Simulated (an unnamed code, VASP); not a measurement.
One calculation of Mg2ZnO3, two programs

```
CELL_PARAMETERS angstrom
2.67437 -3.27207 0.00000
2.67437 3.27207 0.00000
0.00000 0.00000 4.12788
ATOMIC_POSITIONS crystal
Mg 0.00000 0.50000 0.00000
Mg 0.50000 0.00000 0.00000
Zn 0.00000 0.00000 0.00000
O 0.26356 0.26356 0.00000
O 0.73644 0.73644 0.00000
O 0.00000 0.00000 0.50000
```

Alike in both runs: task single point; functional PBE; k mesh 4 × 4 × 4; occupations gaussian, width 0.1 eV; no spin polarisation.

|  | VASP | unnamed code |
| --- | --- | --- |
| version | VASP 6.6.1 | unnamed code |
| potentials or method | VASP PAW PBE potentials, release 64 (Mg, Zn, O), cutoff 520 eV | scalar-relativistic, plane waves, PAW |
| valence electrons in the cell | 34 | 50 |

|  | VASP | unnamed code | unnamed code less VASP |
| --- | --- | --- | --- |
| gap on the k mesh at the Fermi level (eV) | none | none | - |
| rms of the force components (eV/Å) | 8.735 | 8.348 | -0.3875 |

Atom by atom the forces differ by 0.388 eV/Å (rms over components). A gap of «none» marks a metal or a gap that the smearing closes. The functional is the same, so the differences come from potentials, cutoffs and numerics. VASP's potentials hold 34 valence electrons a cell and the unnamed code's 50, so a difference there can come from the potentials and not from the codes.

The k mesh is coarse, so the values compare programs but aren't converged.

Cost of the runs:

- unnamed code: 4 s of wall time on 1 thread of an Intel Xeon at 2.7 GHz, started by `dft run input.yaml --threads 1 --pin off --max-ram 2560MiB --backend cpu --events-out ev --progress --plain --runs-dir out`.

Each time is that of a single run on a shared host, so it is rough. A time includes anything else that the run computed. The unnamed code was a development build. These times show the scale of the cost.
